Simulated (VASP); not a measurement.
# K (Fm-3m) in VASP: single point with r2SCAN

Aim: the single point of K with r2SCAN.

All numbers are computed with VASP 6.6.1; they aren't measurements. Logs are shortened: lines on timing, memory, paths and dates and some standing lists are left out, and cuts for length are marked.

## 1. The cell of the first run

Symmetry: Fm-3m, No. 225, cubic system. Conventional cell: a = 6.580 Å, b = 6.580 Å, c = 6.580 Å, α = 90.00°, β = 90.00°, γ = 90.00°.

This isn't the form of K at room conditions, which is bcc.

## 2. Single point, r2SCAN (strain -0.030 along x and y, -0.030 along z)

The input, POSCAR:

```
K
1.0
    0.0000000000      3.2901166335      3.2901166335
    3.2901166335      0.0000000000      3.2901166335
    3.2901166335      3.2901166335      0.0000000000
K
1
Direct
    0.0000000000      0.0000000000      0.0000000000
```

The input, INCAR.step1:

```
SYSTEM = K
PREC     = Accurate       ! precision mode
ENCUT    = 520            ! plane-wave cutoff, eV
ISMEAR   = 0              ! smearing method
SIGMA    = 0.15           ! smearing width, eV
LREAL    = .FALSE.        ! projectors in reciprocal space
LASPH    = .TRUE.         ! aspherical terms in the spheres
NELM     = 100            ! most SCF steps
NBANDS   = 10             ! bands
GGA      = PE             ! functional
ALGO     = Normal         ! electronic algorithm
EDIFF    = 1E-4           ! SCF threshold, eV
LWAVE    = .TRUE.         ! write WAVECAR
LCHARG   = .FALSE.        ! write CHGCAR
```

The input, INCAR.step2:

```
SYSTEM = K
PREC     = Accurate       ! precision mode
ENCUT    = 520            ! plane-wave cutoff, eV
EDIFF    = 1E-6           ! SCF threshold, eV
ISMEAR   = 0              ! smearing method
SIGMA    = 0.15           ! smearing width, eV
LREAL    = .FALSE.        ! projectors in reciprocal space
LASPH    = .TRUE.         ! aspherical terms in the spheres
NELM     = 100            ! most SCF steps
ALGO     = Normal         ! electronic algorithm
ISIF     = 2              ! what is computed and relaxed
LWAVE    = .FALSE.        ! write WAVECAR
LCHARG   = .TRUE.         ! write CHGCAR
METAGGA  = R2SCAN         ! meta-GGA
LMIXTAU  = .TRUE.       
LELF     = .TRUE.         ! ELF
LVHAR    = .TRUE.       
NBANDS   = 10             ! bands
ISTART   = 1
```

The input, KPOINTS:

```
regular mesh
0
G
  12 12 12
  0 0 0
```

Potentials or basis: VASP PAW PBE potentials, release 64 (K_sv).

Run with:

```bash
$ cat potpaw_PBE.64/K_sv/POTCAR > POTCAR
$ cp INCAR.step1 INCAR
$ mpirun -np 1 vasp_std > vasp.out
$ cp INCAR.step2 INCAR
$ mpirun -np 1 vasp_std > vasp.out
```

OUTCAR:

```text
SYSTEM = K
   PREC = Accurate
   ENCUT = 520
   EDIFF = 1E-6
   ISMEAR = 0
   LREAL = .FALSE.
   LASPH = .TRUE.
   NELM = 100
   ISIF = 2
   METAGGA = R2SCAN
   ISTART = 1

 ion  position               nearest neighbor table
   1  0.000  0.000  0.000-

  LATTYP: Found a face centered cubic cell.
 ALAT       =     6.5802332670

  Lattice vectors:

 A1 = (   0.0000000000,   3.2901166335,   3.2901166335)
 A2 = (   3.2901166335,   0.0000000000,   3.2901166335)
 A3 = (   3.2901166335,   3.2901166335,   0.0000000000)

Analysis of symmetry for initial positions (statically):
=====================================================================
 Subroutine PRICEL returns:
 Original cell was already a primitive cell.

 Routine SETGRP: Setting up the symmetry group for a
 face centered cubic supercell.

 Subroutine GETGRP returns: Found 48 space group operations
 (whereof 48 operations were pure point group operations)
 out of a pool of 48 trial point group operations.

The static configuration has the point symmetry O_h .

Analysis of symmetry for dynamics (positions and initial velocities):
=====================================================================
 Subroutine PRICEL returns:
 Original cell was already a primitive cell.

 Routine SETGRP: Setting up the symmetry group for a
 face centered cubic supercell.

 Subroutine GETGRP returns: Found 48 space group operations
 (whereof 48 operations were pure point group operations)
 out of a pool of 48 trial point group operations.

The dynamic configuration has the point symmetry O_h .

 Subroutine INISYM returns: Found 48 space group operations
 (whereof 48 operations are pure point group operations),
 and found     1 'primitive' translations

----------------------------------------------------------------------------------------

                                     Primitive cell

  volume of cell :      71.2302

  direct lattice vectors                    reciprocal lattice vectors
     0.000000000  3.290116633  3.290116633    -0.151970296  0.151970296  0.151970296
     3.290116633  0.000000000  3.290116633     0.151970296 -0.151970296  0.151970296
     3.290116633  3.290116633  0.000000000     0.151970296  0.151970296 -0.151970296

  length of vectors
     4.652927565  4.652927565  4.652927565     0.263220275  0.263220275  0.263220275

  position of ions in fractional coordinates (direct lattice)
     0.000000000  0.000000000  0.000000000

  ion indices of the primitive-cell ions
   primitive index   ion index
                 1           1

----------------------------------------------------------------------------------------

 KPOINTS: regular mesh

Automatic generation of k-mesh.
 Grid dimensions read from file:
 generate k-points for:   12   12   12

 Generating k-lattice:

  Cartesian coordinates                     Fractional coordinates (reciprocal lattice)
    -0.012664191  0.012664191  0.012664191     0.083333333  0.000000000  0.000000000
     0.012664191 -0.012664191  0.012664191     0.000000000  0.083333333  0.000000000
     0.012664191  0.012664191 -0.012664191     0.000000000  0.000000000  0.083333333

  Length of vectors
     0.021935023  0.021935023  0.021935023

  Shift w.r.t. Gamma in fractional coordinates (k-lattice)
     0.000000000  0.000000000  0.000000000

 Subroutine IBZKPT returns following result:
 ===========================================

 Found     72 irreducible k-points:

 Following reciprocal coordinates:
            Coordinates               Weight
  0.000000  0.000000  0.000000      1.000000
  0.083333  0.000000  0.000000      8.000000
  0.166667  0.000000  0.000000      8.000000
  0.250000  0.000000  0.000000      8.000000
  0.333333  0.000000  0.000000      8.000000
  0.416667  0.000000  0.000000      8.000000
[... 16 lines left out ...]
  0.500000  0.166667  0.000000     24.000000
 -0.416667  0.166667  0.000000     24.000000
 [... further k-points ...]
   k-points           NKPTS =     72   k-points in BZ     NKDIM =     72   number of bands    NBANDS=     10
   number of dos      NEDOS =    301   number of ions     NIONS =      1
   total plane-waves  NPLWV =  46656
   dimension x,y,z NGX =    36 NGY =   36 NGZ =   36
   dimension x,y,z NGXF=    72 NGYF=   72 NGZF=   72
   ions per type =               1
   NGX,Y,Z   is equivalent  to a cutoff of  12.86, 12.86, 12.86 a.u.
   NGXF,Y,Z  is equivalent  to a cutoff of  25.73, 25.73, 25.73 a.u.
 SYSTEM =  K
   PREC   = accura    normal or accurate (medium, high low for compatibility)
   ISTART =      1    job   : 0-new  1-cont  2-samecut
   ICHARG =      0    charge: 1-file 2-atom 10-const
   ISPIN  =      1    spin polarized calculation?
   LNONCOLLINEAR =      F non collinear calculations
   LSORBIT =      F    spin-orbit coupling
   LASPH  =      T    aspherical Exc in radial PAW
   ENCUT  =  520.0 eV  38.22 Ry    6.18 a.u.   8.65  8.65  8.65*2*pi/ulx,y,z
   NELM   =    100;   NELMIN=  2; NELMDL=  0     # of ELM steps
   EDIFF  = 0.1E-05   stopping-criterion for ELM
   LREAL  =      F    real-space projection
   EDIFFG = 0.1E-04   stopping-criterion for IOM
   NSW    =      0    number of steps for IOM
   IBRION =     -1    ionic relax: 0-MD 1-quasi-New 2-CG
   NFREE  =      0    steps in history (QN), initial steepest desc. (CG)
   ISIF   =      2    stress and relaxation
   ISYM   =      2    0-nonsym 1-usesym 2-fastsym
   POTIM  = 0.5000    time-step for ionic-motion
   TEBEG  =    0.0;   TEEND  =   0.0 temperature during run
   PSTRESS=    0.0 pullay stress
   NELECT =       9.0000    total number of electrons
   NUPDOWN=      -1.0000    fix difference up-down
   EMIN   =  10.00;   EMAX   =-10.00  energy-range for DOS
   EFERMI =   0.00;   METHOD = LEGACY
   ISMEAR =     0;   SIGMA  =   0.15  broadening in eV -4-tet -1-fermi 0-gaus
   EFERMI_NEDOS =   21; number of points for ismear=-14 and -15
   IALGO  =     38    algorithm
   IMIX   =      4    mixing-type and parameters
     AMIX     =   0.40;   BMIX     =  1.00
     AMIX_MAG =   1.60;   BMIX_MAG =  1.00
  volume/ion in A,a.u.               =      71.23       480.68
  Fermi-wavevector in a.u.,A,eV,Ry     =   0.821488  1.552387  9.181782  0.674842
  Thomas-Fermi vector in A             =   1.932655
   LORBIT       =      0    0 simple, 1 ext, 2 COOP (PROOUT), +10 PAW based schemes
   METAGGA = R2SCAN    functional components
   LHFCALC =     F    Hartree Fock is set to
   AEXX    =    0.0000 exact exchange contribution
   IVDW    =     0    specifies the selected vdW correction
   LEPSILON=     F    determine dielectric tensor
   LRPA    =     F    only Hartree local field effects (RPA)
 non-spin polarized calculation
 Gauss-broadening in eV      SIGMA  =   0.15
  energy-cutoff  :      520.00
  volume of cell :       71.23
 maximum number of plane-waves:      1937
   NGX = 17   NGY = 17   NGZ = 17

 number of electron       9.0000000 magnetization

 Free energy of the ion-electron system (eV)
  ---------------------------------------------------
  ext. energy  EPLUGINS =         0.00000000
  ---------------------------------------------------
  free energy    TOTEN  =        -6.01107945 eV

  energy without entropy =       -6.00342251  energy(sigma->0) =       -6.00725098

 E-fermi :  -0.0058     XC(G=0):  -5.9934

 val. band max:       -0.0793885111   @ k =   0.5000   0.2500   0.0833
 cond. band min:       0.0170554398   @ k =  -0.4167   0.0833   0.0000
 fundamental gap:      0.0964439509
 Fermi energy:        -0.0058388785

 k-point     1 :       0.0000    0.0000    0.0000
  band No.  band energies     occupation
      1     -33.6240      2.00000
      2     -16.2936      2.00000
      3     -16.2936      2.00000
      4     -16.2936      2.00000
      5      -2.3471      2.00000
      6       4.6933      0.00000
      7       4.6933      0.00000
      8       4.6933      0.00000
      9       6.0663      0.00000
     10       6.0663      0.00000

 k-point     2 :       0.0833    0.0000    0.0000
  band No.  band energies     occupation
      1     -33.6237      2.00000
      2     -16.2989      2.00000
      3     -16.2943      2.00000
      4     -16.2943      2.00000
      5      -2.2579      2.00000
      6       4.4233      0.00000
      7       4.7281      0.00000
      8       4.7281      0.00000
      9       5.9799      0.00000
     10       5.9800      0.00000

 k-point     3 :       0.1667    0.0000    0.0000
  band No.  band energies     occupation
      1     -33.6229      2.00000
      2     -16.3132      2.00000
      3     -16.2963      2.00000
      4     -16.2962      2.00000
      5      -1.9938      2.00000
      6       3.7968      0.00000
      7       4.7861      0.00000
      8       4.7862      0.00000
      9       5.8480      0.00000
     10       5.8480      0.00000

 k-point     4 :       0.2500    0.0000    0.0000
  band No.  band energies     occupation
      1     -33.6217      2.00000
      2     -16.3326      2.00000
      3     -16.2988      2.00000
      4     -16.2988      2.00000
      5      -1.5665      2.00000
      6       3.0216      0.00000
      7       4.7468      0.00000
      8       4.7469      0.00000
      9       5.9140      0.00000
     10       5.9141      0.00000
[... 222 lines left out ...]
 k-point    22 :       0.4167    0.1667    0.0000
  band No.  band energies     occupation
      1     -33.6196      2.00000
      2     -16.3546      2.00000
      3     -16.3112      2.00000
      4     -16.3083      2.00000
      5      -0.4995      2.00000
      6       2.0534      0.00000
      7       3.7441      0.00000
      8       4.6825      0.00000
      9       5.7094      0.00000
     10       6.8115      0.00000

 k-point    23 :       0.5000    0.1667    0.0000
  band No.  band energies     occupation
      1     -33.6190      2.00000
      2     -16.3628      2.00000
      3     -16.3153      2.00000
      4     -16.3084      2.00000
      5       0.2075      0.04433
      6       1.2533      0.00000
      7       3.5956      0.00000
      8       4.6179      0.00000
      9       5.9841      0.00000
     10       6.9322      0.00000

 k-point    24 :      -0.4167    0.1667    0.0000
  band No.  band energies     occupation
      1     -33.6189      2.00000
      2     -16.3635      2.00000
      3     -16.3178      2.00000
      4     -16.3068      2.00000
      5       0.4558      0.00001
      6       0.9981      0.00000
      7       3.5126      0.00000
      8       4.6192      0.00000
      9       6.2524      0.00000
     10       6.5921      0.00000

 [... further k-points ...]
[... 5 lines left out ...]
  --------------------------------------------------------------------------------------
  -------------------------------------------------------------------------------------
  Total        0.1219435      0.1219435      0.1219435      0.0000000     -0.0000000      0.0000000
  in kB        2.7428709      2.7428709      2.7428709      0.0000000     -0.0000000      0.0000000
  external PRESSURE =       2.7428709 kB  Pullay stress =       0.0000000 kB

 VOLUME and BASIS-vectors are now :
 -----------------------------------------------------------------------------
  energy-cutoff  :      520.00
  volume of cell :       71.23
      direct lattice vectors                 reciprocal lattice vectors
     0.000000000  3.290116633  3.290116633    -0.151970296  0.151970296  0.151970296
     3.290116633  0.000000000  3.290116633     0.151970296 -0.151970296  0.151970296
     3.290116633  3.290116633  0.000000000     0.151970296  0.151970296 -0.151970296

 POSITION                                       TOTAL-FORCE (eV/Angst)
 -----------------------------------------------------------------------------------
      0.00000      0.00000      0.00000        -0.000000      0.000000      0.000000
 -----------------------------------------------------------------------------------
    total drift:                               -0.000000     -0.000000     -0.000000

  FREE ENERGIE OF THE ION-ELECTRON SYSTEM (eV)
  ---------------------------------------------------
  free  energy   TOTEN  =        -6.0110794483 eV

  energy  without entropy=       -6.0034225080  energy(sigma->0) =       -6.00725098
```

Wall time 2.9 min (1 thread of AMD EPYC 7R13 (Zen 3), shared host); peak memory 0.2 GiB.

Results:

- Free energy: -6.0111 eV
- Pressure: 0.3 GPa
- Band gap on the k mesh: zero (an odd number of electrons rules out a gap without spin polarisation)

Levels at points of the mesh, in eV from the Fermi level:
```csv
k point,band 3,band 4,band 5,band 6,band 7,band 8
"(0.00, 0.00, 0.00)",-16.29,-16.29,-2.34,4.70,4.70,4.70
"(0.50, 0.00, 0.00)",-16.30,-16.30,0.47,0.51,4.45,4.45
"(0.50, 0.50, 0.00)",-16.32,-16.32,1.01,1.47,2.56,5.50
```

Caveat: the cell differs from its parent crystal (strain -0.030 along x and y, -0.030 along z); the PAW data sets were made with another functional, which shifts forces and pressure a little.

The gap in the log of VASP goes by the Fermi energy; the results here count the filled bands.